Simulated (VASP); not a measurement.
A run of VASP 6.6.1 is set up as follows.

File INCAR:

```
SYSTEM = Li3Ta2O
  ALGO = Normal
  EDIFF = 1E-6
  ENCUT = 520
  GGA = PE
  ISIF = 2
  ISMEAR = 0
  LASPH = .True.
  LCHARG = .False.
  LREAL = .False.
  LWAVE = .False.
  NBANDS = 28
  NELM = 100
  PREC = Accurate
  SIGMA = 0.1
```

The input KPOINTS:

```
k-points
0
Gamma
  6 6 6
  0 0 0
```

Contents of POSCAR:

```
Li3Ta2O
1.0
    2.4621419900      1.4215183407      3.6540359472
   -2.4621419900      1.4215183407      3.6540359472
    0.0000000000     -2.8430366815      3.6540359472
Li Ta O
3 2 1
Direct
    0.5000000000      0.5000000000      0.0000000000
    0.0000000000      0.5000000000      0.5000000000
    0.5000000000      0.0000000000      0.5000000000
    0.1197104461      0.1197104461      0.1197104461
    0.8802895539      0.8802895539      0.8802895539
    0.5000000000      0.5000000000      0.5000000000
```

Potentials or basis: VASP PAW PBE potentials, release 64 (Li_sv, Ta_pv, O).

Launch:

```sh
$ cat potpaw_PBE.64/Li_sv/POTCAR potpaw_PBE.64/Ta_pv/POTCAR potpaw_PBE.64/O/POTCAR > POTCAR
$ mpirun -np 1 vasp_std > vasp.out
```

Task: Estimate the band gap on the k mesh.

Result: Zero (an odd number of electrons rules out a gap without spin polarisation).

Task: Predict the largest force.

Result: 0.004 eV/Å.

Forces on the atoms (eV/Å):
```
Li   0.000  0.000  0.000
Li   0.000  0.000  0.000
Li   0.000  0.000  0.000
Ta   0.000  0.000  0.004
Ta   0.000  0.000 -0.004
O    0.000  0.000  0.000
```

Caveat: spin-orbit coupling is left out, which moves the levels of the heavy elements.

Timing: the PBE single point behind this (6 atoms in its input) took 34 s of wall time on one MPI rank of Intel Xeon 6975P-C (Granite Rapids). The host was shared, so the time is rough.
